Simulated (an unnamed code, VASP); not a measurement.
## HfBi3O in VASP and in the unnamed code

```
Hf Bi O
1.0
     5.56759    0.00000    0.00000
     0.00000    5.56759    0.00000
     0.00000    0.00000    5.65114
Hf Bi O
1 3 1
Direct
  0.50000 0.50000 0.50000
  0.50000 0.50000 0.00000
  0.50000 0.00000 0.50000
  0.00000 0.50000 0.50000
  0.00000 0.00000 0.50000
```

Change from the starting cell: species swapped into the BaTiO3 type (P4mm, No. 99).

Alike in both runs: task relaxation of cell and atoms; functional PBE; k mesh 8 × 8 × 8; occupations gaussian, width 0.1 eV; no spin polarisation.

|  | VASP | unnamed code |
| --- | --- | --- |
| version | VASP 6.6.1 | unnamed code |
| potentials or method | VASP PAW PBE potentials, release 64 (Hf_pv, Bi_d, O) | scalar-relativistic, plane waves, PAW |
| plane-wave cutoff (eV) | 600 | 420 |
| valence electrons in the cell | 61 | 77 |

The unnamed code gave:

* gap on the k mesh at the Fermi level, each at its own relaxed structure (eV): none
* relaxed volume (Å³/atom): 34.96
* relaxed length of the cell vector where the two differ most in proportion (Å): 5.562

Question: Which values does VASP return?

Answer: gap on the k mesh at the Fermi level, each at its own relaxed structure (eV): none; relaxed volume (Å³/atom): 34.88; relaxed length of the cell vector where the two differ most in proportion (Å): 5.557.

A gap of «none» marks a metal or a gap that the smearing closes. VASP's potentials hold 61 valence electrons a cell and the unnamed code's 77, so a difference there can come from the potentials and not from the codes.

Neither program's run includes spin-orbit coupling.

Cost of the runs:

|  | VASP | unnamed code |
| --- | --- | --- |
| wall time | not given | 191 s |
| run on | 1 core | 1 thread |
| processor | virtual AMD Turin | Arm Neoverse V2 |
| launch command | `mpirun -np 1 vasp_std > vasp.out` | `dft run input.yaml --threads 1 --pin off --max-ram 2560MiB --backend cpu --events-out ev --progress --plain --runs-dir out` |

Each time is that of a single run on a host shared with other jobs, which can slow it. The unnamed code's time covers its whole relaxation, of 4 steps. The unnamed code was a development build.
